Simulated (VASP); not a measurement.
# Si (P6/mmm) in VASP: notebook, part 2 of 2

VASP 6.6.1. The steps go on from the part before.

## Step 3: Single point, LDA (strain -0.050 along x and y, -0.050 along z)

INCAR reads:

```
PREC     = Accurate       # precision mode
ENCUT    = 500            # plane-wave cutoff, eV
EDIFF    = 1E-6           # SCF threshold, eV
ISMEAR   = 0              # smearing method
SIGMA    = 0.15           # smearing width, eV
LREAL    = False          # projectors in reciprocal space
LASPH    = True           # aspherical terms in the spheres
NELM     = 120            # most SCF steps
ALGO     = Normal         # electronic algorithm
ISIF     = 2              # what is computed and relaxed
LWAVE    = False          # write WAVECAR
LCHARG   = True           # write CHGCAR
LELF     = True           # ELF
LVHAR    = True         
NBANDS   = 8              # bands
GGA_COMPAT= False
```

KPOINTS reads:

```
Automatic mesh
0
Gamma
  24 24 20
```

POSCAR reads:

```
Si
1.0
    2.4895156742      0.0000000000      0.0000000000
   -1.2447578371      2.1559838169      0.0000000000
    0.0000000000      0.0000000000      2.3430366705
Si
1
Direct
    0.0000000000      0.0000000000      0.0000000000
```

Potentials or basis: VASP PAW LDA potentials, release 64 (Si).

The run is started by

```bash
$ cat potpaw_LDA.64/Si/POTCAR > POTCAR
$ mpirun -np 1 vasp_std > vasp.out
```

It took 38 s on 1 thread of Intel Xeon 8481C, shared host; peak memory 0.15 GiB.

It converged, with:

```yaml
Free_energy: -5.6086 eV
Pressure: 24.0 GPa
Band_gap_on_the_k_mesh: zero (bands 2 and 3 overlap by 12.97 eV)
```

Stress tensor (GPa, compression positive):
```
22.80  0.00  0.00
 0.00 22.80  0.00
 0.00  0.00 26.27
```

Levels at points of the mesh, in eV from the Fermi level:
```csv
k point,band 1,band 2,band 3,band 4,band 5,band 6,band 7
"(0.00, 0.00, 0.00)",-15.56,7.60,9.05,11.97,11.97,12.84,12.84
"(0.50, 0.00, 0.00)",-8.06,-7.82,5.85,6.63,14.89,16.04,18.90
"(0.00, 0.00, 0.50)",-9.87,-8.30,15.92,15.92,16.38,16.38,17.60
"(0.50, 0.00, 0.50)",-3.32,-2.38,-1.42,0.79,10.21,13.01,14.00
```

Caveat: the cell differs from its parent crystal (strain -0.050 along x and y, -0.050 along z); the cell stands under pressure.

## Step 4: Single point, LDA (strain -0.025 along x and y, +0.050 along z)

INCAR reads:

```
  ALGO = Normal
  EDIFF = 1E-6
  ENCUT = 500
  GGA = CA
  GGA_COMPAT = False
  ISIF = 2
  ISMEAR = 0
  LASPH = True
  LCHARG = True
  LELF = True
  LREAL = False
  LVHAR = True
  LWAVE = False
  NBANDS = 8
  NELM = 120
  PREC = Accurate
  SIGMA = 0.15
```

KPOINTS reads:

```
k-points
0
Gamma
  24 24 20
```

POSCAR reads:

```
Si
1.0
    2.5550292445      0.0000000000      0.0000000000
   -1.2775146223      2.2127202332      0.0000000000
    0.0000000000      0.0000000000      2.5896721095
Si
1
Direct
    0.0000000000      0.0000000000      0.0000000000
```

Potentials or basis: VASP PAW LDA potentials, release 64 (Si).

The run is started by

```bash
$ cat potpaw_LDA.64/Si/POTCAR > POTCAR
$ mpirun -np 1 vasp_std > vasp.out
```

OUTCAR:

```text
EDIFF = 1E-6
   ENCUT = 500
   GGA = CA
   ISIF = 2
   ISMEAR = 0
   LASPH = True
   LREAL = False
   NELM = 120
   PREC = Accurate

 ion  position               nearest neighbor table
   1  0.000  0.000  0.000-

  LATTYP: Found a hexagonal cell.
 ALAT       =     2.5550292445
 C/A-ratio  =     1.0135586961

  Lattice vectors:

 A1 = (   2.5550292445,   0.0000000000,   0.0000000000)
 A2 = (  -1.2775146223,   2.2127202332,   0.0000000000)
[... 444 lines left out ...]
      8      27.1702      0.00000

 [... further k-points ...]

------------------------ aborting loop because EDIFF is reached ----------------------------------------

  FORCE on cell =-STRESS in cart. coord.  units (eV):
  Direction    XX          YY          ZZ          XY          YZ          ZX
  --------------------------------------------------------------------------------------
  -------------------------------------------------------------------------------------
  Total        0.5023422      0.5023422     -1.0827092     -0.0000000     -0.0000000      0.0000000
  in kB       54.9722003     54.9722003   -118.4827787     -0.0000000     -0.0000000      0.0000000
  external PRESSURE =      -2.8461260 kB  Pullay stress =       0.0000000 kB

 VOLUME and BASIS-vectors are now :
 -----------------------------------------------------------------------------
  energy-cutoff  :      500.00
  volume of cell :       14.64
      direct lattice vectors                 reciprocal lattice vectors
     2.555029245  0.000000000  0.000000000     0.391384953  0.225966208  0.000000000
    -1.277514622  2.212720233  0.000000000     0.000000000  0.451932416  0.000000000
     0.000000000  0.000000000  2.589672109     0.000000000  0.000000000  0.386149272

 POSITION                                       TOTAL-FORCE (eV/Angst)
 -----------------------------------------------------------------------------------
      0.00000      0.00000      0.00000         0.000000      0.000000      0.000000
 -----------------------------------------------------------------------------------
    total drift:                                0.000000     -0.000000      0.000000

  FREE ENERGIE OF THE ION-ELECTRON SYSTEM (eV)
  ---------------------------------------------------
  free  energy   TOTEN  =        -5.6958767069 eV

  energy  without entropy=       -5.6916471515  energy(sigma->0) =       -5.69376193
```

It took 30 s on 1 thread of Intel Xeon 8481C, shared host; peak memory 0.17 GiB.

What came out:

```
Free energy            : -5.6959 eV
Pressure               : -0.3 GPa
Band gap on the k mesh : zero (bands 2 and 3 overlap by 10.49 eV)
```

Stress tensor (GPa, compression positive):
```
  5.50   0.00   0.00
  0.00   5.50   0.00
  0.00   0.00 -11.85
```

Caveat: the cell differs from its parent crystal (strain -0.025 along x and y, +0.050 along z); the stress differs along the axes, from -12 to 5 GPa.

## Step 5: Overview

```csv
cell,gap on the mesh (eV),pressure (GPa)
"a = 2.555, b = 2.555, c = 2.343 Å, angles 90.0, 90.0, 120.0°, 1 atom",none,14.5
"a = 2.490, b = 2.490, c = 2.343 Å, angles 90.0, 90.0, 120.0°, 1 atom",none,24.0
"a = 2.555, b = 2.555, c = 2.590 Å, angles 90.0, 90.0, 120.0°, 1 atom",none,-0.3
```

Alike in all rows: task single point; level LDA; potentials or basis VASP PAW LDA potentials, release 64 (Si); no spin polarisation; k mesh 24 × 24 × 20; cutoff (eV) 500; smearing gaussian 0.15 eV.

Caveats: the stress differs along the axes, from 11 to 21 GPa (at least some runs); the cell stands under pressure (at least some runs); the stress differs along the axes, from -12 to 5 GPa (at least some runs).

Total energies depend on the potentials used, so only differences within one code and one set of settings carry meaning.
